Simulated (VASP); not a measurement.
A run of VASP 6.6.1 is set up as follows.

POSCAR

```
CO2
1.0
    4.4266924568      0.0000000000      0.0000000000
    0.0000000000      4.4266924568      0.0000000000
    0.0000000000      0.0000000000      4.8089819819
C O
2 4
Direct
    0.5000000000      0.5000000000      0.5000000000
    0.0000000000      0.0000000000      0.0000000000
    0.3132524933      0.6867475067      0.5000000000
    0.6867475067      0.3132524933      0.5000000000
    0.1867475067      0.1867475067      0.0000000000
    0.8132524933      0.8132524933      0.0000000000
```

File INCAR.step1:

```
PREC     = Accurate       # precision mode
ENCUT    = 660            # plane-wave cutoff, eV
ISMEAR   = -1             # smearing method
SIGMA    = 0.02           # smearing width, eV
LREAL    = F              # projectors in reciprocal space
LASPH    = T              # aspherical terms in the spheres
NELM     = 120            # most SCF steps
GGA      = PE             # functional
ALGO     = Normal         # electronic algorithm
EDIFF    = 1E-5           # SCF threshold, eV
LWAVE    = T              # write WAVECAR
LCHARG   = F              # write CHGCAR
GGA_COMPAT= F            
IBRION   = 2              # ionic algorithm
ISIF     = 3              # what is computed and relaxed
EDIFFG   = -0.005         # ionic threshold
NELMIN   = 4            
NSW      = 100            # ionic steps
```

The input INCAR.step2:

```
PREC     = Accurate       # precision mode
ENCUT    = 660            # plane-wave cutoff, eV
EDIFF    = 1E-7           # SCF threshold, eV
ISMEAR   = -1             # smearing method
SIGMA    = 0.02           # smearing width, eV
LREAL    = F              # projectors in reciprocal space
LASPH    = T              # aspherical terms in the spheres
NELM     = 120            # most SCF steps
ALGO     = Normal         # electronic algorithm
ISIF     = 3              # what is computed and relaxed
LWAVE    = F              # write WAVECAR
LCHARG   = F              # write CHGCAR
METAGGA  = R2SCAN         # meta-GGA
LMIXTAU  = T            
LUSE_VDW = T            
IVDW_NL  = 2            
BPARAM   = 11.95        
CPARAM   = 0.0093       
IBRION   = 2              # ionic algorithm
NSW      = 80             # ionic steps
EDIFFG   = -0.005         # ionic threshold
ISTART   = 1            
GGA_COMPAT= F            
NELMIN   = 4
```

The input KPOINTS:

```
Automatic mesh
0
Gamma
  6 6 6
```

Potentials or basis: VASP PAW PBE potentials, release 64 (C, O).

Launch:

```console
$ cat potpaw_PBE.64/C/POTCAR potpaw_PBE.64/O/POTCAR > POTCAR
$ cp INCAR.step1 INCAR
$ mpirun -np 1 vasp_std > vasp.out
$ cp INCAR.step2 INCAR
$ mpirun -np 1 vasp_std > vasp.out
```

Problem. Predict the band gap on the k mesh.

Solution. 7.11 eV (least direct gap 7.66 eV).

Problem. Estimate the relaxed cell.

Solution. a = 4.146 Å, b = 4.146 Å, c = 4.575 Å, α = 90.00°, β = 90.00°, γ = 90.00°.

Problem. Estimate the space group after relaxing (to 0.1 Å).

Solution. P4_2/mnm (No. 136).

Problem. What does it give for the relaxed volume?

Solution. 13.11 Å³/atom.

The path:
| step | energy change (eV) | largest force (eV/Å) | pressure (GPa) | volume (Å³) |
| --- | --- | --- | --- | --- |
| 1 | 0.0000 | 0.1111 | -1.72 | 94.23 |
| 2 | 0.0253 | 1.6155 | 2.93 | 91.95 |
| 3 | -0.0037 | 0.3244 | -0.56 | 93.63 |
| 4 | -0.0153 | 0.3090 | -0.55 | 92.33 |
| 5 | -0.0464 | 0.2765 | -0.40 | 88.49 |
| 6 | -0.0843 | 0.2669 | 0.40 | 81.13 |
| 7 | -0.0860 | 0.2662 | 1.01 | 77.95 |
| 8 | 0.0460 | 2.5275 | -7.91 | 78.52 |
| 9 | -0.0873 | 0.0066 | 0.15 | 78.00 |
| 10 | -0.0873 | 0.0017 | 0.17 | 77.99 |
| 11 | -0.0877 | 0.0019 | 0.13 | 78.18 |
| 12 | -0.0886 | 0.0010 | 0.01 | 78.74 |
| 13 | -0.0888 | 0.0013 | -0.22 | 79.86 |
| 14 | -0.0889 | 0.0001 | -0.14 | 79.44 |
| 15 | -0.0877 | 0.3062 | 0.82 | 79.31 |
| 16 | -0.0890 | 0.0447 | 0.01 | 79.42 |
| 17 | -0.0891 | 0.0422 | 0.00 | 79.38 |
| 18 | -0.0895 | 0.0345 | -0.01 | 79.28 |
| 19 | -0.0902 | 0.0214 | -0.03 | 79.06 |
| 20 | -0.0907 | 0.0035 | -0.03 | 78.62 |
| 21 | -0.0907 | 0.0055 | -0.02 | 78.67 |
| 22 | -0.0907 | 0.0064 | -0.03 | 78.68 |
| 23 | -0.0906 | 0.0463 | -0.18 | 78.65 |
| 24 | -0.0907 | 0.0061 | -0.07 | 78.68 |
| 25 | -0.0907 | 0.0041 | -0.05 | 78.65 |

Caveat: the volume moved by over 15 % at a fixed basis, so the end points are rough; the PAW data sets were made with another functional, which shifts forces and pressure a little. A k mesh can miss the band edges.

The VASP run behind this (6 atoms in its input) needed 73 min of wall time on one MPI rank of Intel Xeon 6975P-C (Granite Rapids). The host was shared with other jobs.
